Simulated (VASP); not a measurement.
# Te3MoWSe (an interface model) in VASP: single point with PBEsol+D3(BJ)

Aim: the single point of Te3MoWSe (an interface model) with PBEsol+D3(BJ).

Program: VASP 6.6.1. These are calculated values, not measurements. Logs are shortened: lines on timing, memory, paths and dates and some standing lists are left out, and cuts for length are marked.

## Step 1: The cell of the first run

The cell holds layers of an interface, 6 atoms: a = 3.394 Å, b = 3.394 Å, c = 25.300 Å, α = 90.00°, β = 90.00°, γ = 120.00°.

## Step 2: Single point, PBEsol+D3(BJ)

INCAR

```
SYSTEM = Te3MoWSe
PREC = Accurate
ENCUT = 400
EDIFF = 1E-6
ISMEAR = 0
SIGMA = 0.04
LREAL = .FALSE.
LASPH = .TRUE.
NELM = 120
ALGO = Normal
ISIF = 2
LWAVE = .FALSE.
LCHARG = .FALSE.
LDIPOL = .TRUE.
IDIPOL = 3
DIPOL = 0.5 0.5 0.501
GGA = PS
IVDW = 12
NBANDS = 35
GGA_COMPAT = .FALSE.
NELMDL = -8
```

KPOINTS

```
regular mesh
0
G
  12 12 1
  0 0 0
```

POSCAR

```
Te3MoWSe
1.0
    3.3942094711      0.0000000000      0.0000000000
   -1.6971047356      2.9394716278      0.0000000000
    0.0000000000      0.0000000000     25.3000000000
Te Mo Se W
3 1 1 1
Direct
    0.6666666667      0.3333333333      0.3007357995
    0.6666666667      0.3333333333      0.4456869688
    0.3333333333      0.6666666667      0.6987237331
    0.3333333333      0.6666666667      0.3731821459
    0.3333333333      0.6666666667      0.5617636236
    0.6666666667      0.3333333333      0.6254413258
```

Potentials or basis: VASP PAW PBE potentials, release 64 (Te, Mo_sv, Se, W_sv).

The run is started by

```bash
cat potpaw_PBE.64/Te/POTCAR potpaw_PBE.64/Mo_sv/POTCAR potpaw_PBE.64/Se/POTCAR potpaw_PBE.64/W_sv/POTCAR > POTCAR
mpirun -np 1 vasp_std > vasp.out
```

OUTCAR:

```text
SYSTEM = Te3MoWSe
   PREC = Accurate
   ENCUT = 400
   EDIFF = 1E-6
   ISMEAR = 0
   LREAL = .FALSE.
   LASPH = .TRUE.
   NELM = 120
   ISIF = 2
   GGA = PS
   IVDW = 12
   NELMDL = -8
 IVDW          = 12

 ion  position               nearest neighbor table
   1  0.667  0.333  0.301-   4 2.68   4 2.68   4 2.68   2 3.67
   2  0.667  0.333  0.446-   4 2.68   4 2.68   4 2.68   1 3.67
   3  0.333  0.667  0.699-   6 2.70   6 2.70   6 2.70
   4  0.333  0.667  0.373-   1 2.68   1 2.68   1 2.68   2 2.68   2 2.68   2 2.68
   5  0.333  0.667  0.562-   6 2.54   6 2.54   6 2.54
   6  0.667  0.333  0.625-   5 2.54   5 2.54   5 2.54   3 2.70   3 2.70   3 2.70

  LATTYP: Found a hexagonal cell.
 ALAT       =     3.3942094711
 C/A-ratio  =     7.4538711342

  Lattice vectors:

 A1 = (   3.3942094711,   0.0000000000,   0.0000000000)
 A2 = (  -1.6971047356,   2.9394716278,   0.0000000000)
 A3 = (   0.0000000000,   0.0000000000,  25.3000000000)

Analysis of symmetry for initial positions (statically):
=====================================================================
 Subroutine PRICEL returns:
 Original cell was already a primitive cell.

 Routine SETGRP: Setting up the symmetry group for a
 hexagonal supercell.

 Subroutine GETGRP returns: Found  6 space group operations
 (whereof  6 operations were pure point group operations)
 out of a pool of 24 trial point group operations.

The static configuration has the point symmetry C_3v.

Analysis of symmetry for dynamics (positions and initial velocities):
=====================================================================
 Subroutine PRICEL returns:
 Original cell was already a primitive cell.

 Routine SETGRP: Setting up the symmetry group for a
 hexagonal supercell.

 Subroutine GETGRP returns: Found  6 space group operations
 (whereof  6 operations were pure point group operations)
 out of a pool of 24 trial point group operations.

The dynamic configuration has the point symmetry C_3v.

 Subroutine INISYM returns: Found  6 space group operations
 (whereof  6 operations are pure point group operations),
 and found     1 'primitive' translations

----------------------------------------------------------------------------------------

                                     Primitive cell

  volume of cell :     252.4227

  direct lattice vectors                    reciprocal lattice vectors
     3.394209471  0.000000000  0.000000000     0.294619412  0.170098597  0.000000000
    -1.697104736  2.939471628  0.000000000     0.000000000  0.340197194  0.000000000
     0.000000000  0.000000000 25.300000000     0.000000000  0.000000000  0.039525692
[... 98 lines left out ...]
   NUPDOWN=      -1.0000    fix difference up-down
   EMIN   =  10.00;   EMAX   =-10.00  energy-range for DOS
   EFERMI =   0.00;   METHOD = LEGACY
   ISMEAR =     0;   SIGMA  =   0.04  broadening in eV -4-tet -1-fermi 0-gaus
   EFERMI_NEDOS =   21; number of points for ismear=-14 and -15
   IALGO  =     38    algorithm
   IMIX   =      4    mixing-type and parameters
     AMIX     =   0.40;   BMIX     =  1.00
     AMIX_MAG =   1.60;   BMIX_MAG =  1.00
  volume/ion in A,a.u.               =      42.07       283.91
  Fermi-wavevector in a.u.,A,eV,Ry     =   0.966866  1.827113 12.719143  0.934831
  Thomas-Fermi vector in A             =   2.096704
   LORBIT       =      0    0 simple, 1 ext, 2 COOP (PROOUT), +10 PAW based schemes
   GGA     = PS    functional components
   LHFCALC =     F    Hartree Fock is set to
   AEXX    =    0.0000 exact exchange contribution
   IVDW    =    12    specifies the selected vdW correction
   LEPSILON=     F    determine dielectric tensor
   LRPA    =     F    only Hartree local field effects (RPA)
 non-spin polarized calculation
 Gauss-broadening in eV      SIGMA  =   0.04
  energy-cutoff  :      400.00
  volume of cell :      252.42
 maximum number of plane-waves:      4691
 NGX is ok and might be reduce to    24
   NGX = 11   NGY = 11   NGZ = 83

 number of electron      51.9999999 magnetization

 dipolmoment           0.000000      0.000000     -0.031791 electrons x Angstroem

 Free energy of the ion-electron system (eV)
  ---------------------------------------------------
  ext. energy  EPLUGINS =         0.00000000
  ---------------------------------------------------
  free energy    TOTEN  =       -41.62524125 eV

  energy without entropy =      -41.62524125  energy(sigma->0) =      -41.62524125

 E-fermi :   2.8309     XC(G=0):  -6.2694

 val. band max:        2.5950710784   @ k =   0.0000   0.0000   0.0000
 cond. band min:       3.2916273115   @ k =   0.1667   0.1667   0.0000
 fundamental gap:      0.6965562331
 Fermi energy:         2.8308690578

 k-point     1 :       0.0000    0.0000    0.0000
  band No.  band energies     occupation
      1     -71.9291      2.00000
      2     -58.1239      2.00000
      3     -36.1797      2.00000
      4     -36.0796      2.00000
      5     -36.0796      2.00000
      6     -32.4028      2.00000
[... 711 lines left out ...]
     34       6.6396      0.00000
     35       7.1947      0.00000

------------------------ aborting loop because EDIFF is reached ----------------------------------------

 vacuum level on the upper side and lower side of the slab       (xc-potential included)        -0.382         0.205

 Edisp (eV)   -2.63052

 E8    (eV) :    -1.8304

  FORCE on cell =-STRESS in cart. coord.  units (eV):
  Direction    XX          YY          ZZ          XY          YZ          ZX
  --------------------------------------------------------------------------------------
  -------------------------------------------------------------------------------------
  Total      -0.25655    -0.25655     0.12978     0.00000    -0.00000    -0.00000
  in kB      -1.62839    -1.62839     0.82373     0.00000    -0.00000    -0.00000
  external pressure =       -0.81 kB  Pullay stress =        0.00 kB

 VOLUME and BASIS-vectors are now :
 -----------------------------------------------------------------------------
  energy-cutoff  :      400.00
  volume of cell :      252.42
      direct lattice vectors                 reciprocal lattice vectors
     3.394209471  0.000000000  0.000000000     0.294619412  0.170098597  0.000000000
    -1.697104736  2.939471628  0.000000000     0.000000000  0.340197194  0.000000000
     0.000000000  0.000000000 25.300000000     0.000000000  0.000000000  0.039525692

 POSITION                                       TOTAL-FORCE (eV/Angst)
 -----------------------------------------------------------------------------------
      1.69710      0.97982      7.60862         0.000000     -0.000000     -0.032200
      1.69710      0.97982     11.27588         0.000000     -0.000000      0.032103
     -0.00000      1.95965     17.67771         0.000000     -0.000000      0.041855
     -0.00000      1.95965      9.44151        -0.000000      0.000000     -0.000922
     -0.00000      1.95965     14.21262         0.000000     -0.000000     -0.053057
      1.69710      0.97982     15.82367         0.000000     -0.000000      0.012221
 -----------------------------------------------------------------------------------
    total drift:                                0.000000      0.000000      0.001096

  FREE ENERGIE OF THE ION-ELECTRON SYSTEM (eV)
  ---------------------------------------------------
  free  energy   TOTEN  =       -44.2557572210 eV

  energy  without entropy=      -44.2557572210  energy(sigma->0) =      -44.25575722

 vacuum level on the upper side and lower side of the slab         6.512         7.113
```

stdout:

```text
POSCAR found type information on POSCAR TeMoSeW
 POSCAR found :  4 types and       6 ions
 scaLAPACK will be used
 -----------------------------------------------------------------------------
|                                                                             |
|                                                                             |
|     You enforced a specific xc type in the INCAR file but a different       |
|     I HOPE YOU KNOW WHAT YOU ARE DOING!                                     |
|                                                                             |
 -----------------------------------------------------------------------------

 LDA part: xc-table for (Slater+PW92), standard interpolation
 POSCAR, INCAR and KPOINTS ok, starting setup
 FFT: planning ... GRIDC
 FFT: planning ... GRID_SOFT
 FFT: planning ... GRID
 WAVECAR not read
 entering main loop
```

Wall time 3.9 min (1 thread of AMD EPYC 7R43 (Zen 3), shared host); peak memory 0.34 GiB.

What came out:

```
Free energy                : -44.2558 eV
Largest force              : 0.053 eV/Å
Band gap on the k mesh     : 0.70 eV (least direct gap 1.02 eV)
Dispersion energy per atom : -0.438 eV
```

Forces in eV/Å, atoms in the order of the input:
```
Te   0.000  0.000 -0.032
Te   0.000  0.000  0.032
Te   0.000  0.000  0.042
Mo   0.000  0.000 -0.001
Se   0.000  0.000 -0.053
W    0.000  0.000  0.012
```

Levels at points of the mesh, in eV from the valence-band top:
| k point | band 23 | band 24 | band 25 | band 26 | band 27 | band 28 | band 29 | band 30 |
| --- | --- | --- | --- | --- | --- | --- | --- | --- |
| (0.00, 0.00, 0.00) | -1.28 | -0.94 | -0.94 | 0.00 | 2.18 | 2.18 | 3.10 | 3.10 |
| (0.50, 0.00, 0.00) | -1.66 | -1.29 | -1.15 | -0.23 | 1.48 | 1.53 | 1.53 | 1.80 |

Caveat: the PAW data sets were made with another functional, which shifts forces and pressure a little; spin-orbit coupling is left out, which moves the levels of the heavy elements.
